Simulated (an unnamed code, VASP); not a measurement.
One calculation of Sc2GaN3, two programs

```
CELL_PARAMETERS angstrom
2.83101 1.63449 2.81906
-2.83101 1.63449 2.81906
0.00000 -3.26897 2.81906
ATOMIC_POSITIONS crystal
Sc 0.19031 0.19031 0.19031
Sc 0.80969 0.80969 0.80969
Ga 0.50000 0.50000 0.50000
N 0.00000 0.50000 0.50000
N 0.50000 0.50000 0.00000
N 0.50000 0.00000 0.50000
```

Change from the starting cell: species swapped into the Eu2Al3Ag type (R-3m, No. 166).

Alike in both runs: functional PBE; k mesh 6 × 6 × 6; occupations gaussian, width 0.1 eV; no spin polarisation.

The unnamed code relaxed the structure, and its values are those at the end. VASP's run is a single point on that final structure, the one shown.

|  | VASP | unnamed code |
| --- | --- | --- |
| version | VASP 6.6.1 | unnamed code |
| potentials or method | VASP PAW PBE potentials, release 64 (Sc_sv, Ga_d, N) | scalar-relativistic, plane waves, PAW |
| plane-wave cutoff (eV) | 520 | 420 |
| valence electrons in the cell | 50 | 50 |

The unnamed code gave:

| Item | Value |
| --- | --- |
| gap on the k mesh at the Fermi level (eV) | none |
| pressure (GPa) | 0.2 |
| rms of the force components (eV/Å) | 0.001 |

**Question.** Estimate VASP's values.

**Answer.** gap on the k mesh at the Fermi level (eV): none; pressure (GPa): 0.9; rms of the force components (eV/Å): 0.044.

A gap of «none» marks a metal or a gap that the smearing closes. With one functional, cell and mesh, what is left measures potentials, basis and numerics.

How long it took:

- unnamed code: 118 s of wall time on 1 thread of an Arm Neoverse V2, started by `dft run input.yaml --threads 1 --pin off --max-ram 2560MiB --backend cpu --events-out ev --progress --plain --runs-dir out`.

Each run was timed once on a host shared with other jobs, which can slow it. The unnamed code's time covers its whole relaxation, of 16 steps. The unnamed code was a development build.
